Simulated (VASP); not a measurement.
Input of a VASP 6.6.1 run:

INCAR

```
PREC = Accurate
ENCUT = 520
EDIFF = 1E-6
ISMEAR = 0
SIGMA = 0.1
LREAL = False
LASPH = True
NELM = 100
ALGO = Normal
ISIF = 2
LWAVE = False
LCHARG = True
GGA = PE
LELF = True
LVHAR = True
NBANDS = 12
```

File KPOINTS:

```
regular mesh
0
Gamma
  20 20 20
```

Contents of POSCAR:

```
Cr
1.0
   -1.3798478407      1.3798478407      1.3798478407
    1.3798478407     -1.3798478407      1.3798478407
    1.3798478407      1.3798478407     -1.3798478407
Cr
1
Direct
    0.0000000000      0.0000000000      0.0000000000
```

Potentials or basis: VASP PAW PBE potentials, release 64 (Cr_pv).

Command:

```sh
$ cat potpaw_PBE.64/Cr_pv/POTCAR > POTCAR
$ mpirun -np 1 vasp_std > vasp.out
```

Estimate the band gap on the k mesh.

zero (band 6 reaches 15.17 eV, above the bottom of band 7 at 11.34 eV).

What does it give for the pressure?

29.2 GPa.

Caveat: the run has no spin polarisation. Spin polarisation is off, so any magnetic state and its effect on volume and gap are missing.

The PBE single point behind this needed 40 s (wall time) on one MPI rank of Intel Xeon 8259CL. The host was shared with other jobs, which can slow a run.
